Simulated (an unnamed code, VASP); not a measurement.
Two plane-wave programs on Cd3O2

```
CELL_PARAMETERS angstrom
5.54600 0.00000 0.00000
-2.77300 4.80297 0.00000
0.00000 0.00000 3.85707
ATOMIC_POSITIONS crystal
Cd 0.83336 0.16664 0.50000
Cd 0.83336 0.66673 0.50000
Cd 0.33327 0.16664 0.50000
O 0.33333 0.66667 0.17644
O 0.33333 0.66667 0.82356
```

Alike in both runs: functional PBE; k mesh 4 × 4 × 4; occupations gaussian, width 0.2 eV; no spin polarisation.

The unnamed code relaxed the structure, and its values are those at the end. VASP's run is a single point on that final structure, the one shown.

|  | VASP | unnamed code |
| --- | --- | --- |
| version | VASP 6.6.1 | unnamed code |
| potentials or method | VASP PAW PBE potentials, release 64 (Cd_sv_GW, O) | scalar-relativistic, plane waves, PAW |
| plane-wave cutoff (eV) | 700 | 420 |
| valence electrons in the cell | 72 | 72 |

|  | VASP | unnamed code | unnamed code less VASP |
| --- | --- | --- | --- |
| gap on the k mesh at the Fermi level (eV) | none | none | - |
| pressure (GPa) | 0.3 | 0.2 | -0.11 |
| rms of the force components (eV/Å) | 0.152 | 0.022 | -0.1303 |

A gap of «none» marks a metal or a gap that the smearing closes. One of these differences is far larger than is usual between the two programs; its cause wasn't traced. With one functional, cell and mesh, what is left measures potentials, basis and numerics.

The k mesh is coarse, so the values compare programs but aren't converged.

Time and hardware:

|  | unnamed code | VASP |
| --- | --- | --- |
| wall time | 42 s | not given |
| run on | 1 thread | 1 core |
| processor | Arm Neoverse V2 | Intel Xeon Platinum 8488C (Sapphire Rapids) |
| launch command | `dft run input.yaml --threads 1 --pin off --max-ram 2560MiB --backend cpu --events-out ev --progress --plain --runs-dir out` | `mpirun -np 1 vasp_std > vasp.out` |

Each time is that of a single run on a shared host, so it is rough. The unnamed code's time covers its whole relaxation, of 9 steps. The unnamed code was a development build. These times show the scale of the cost.
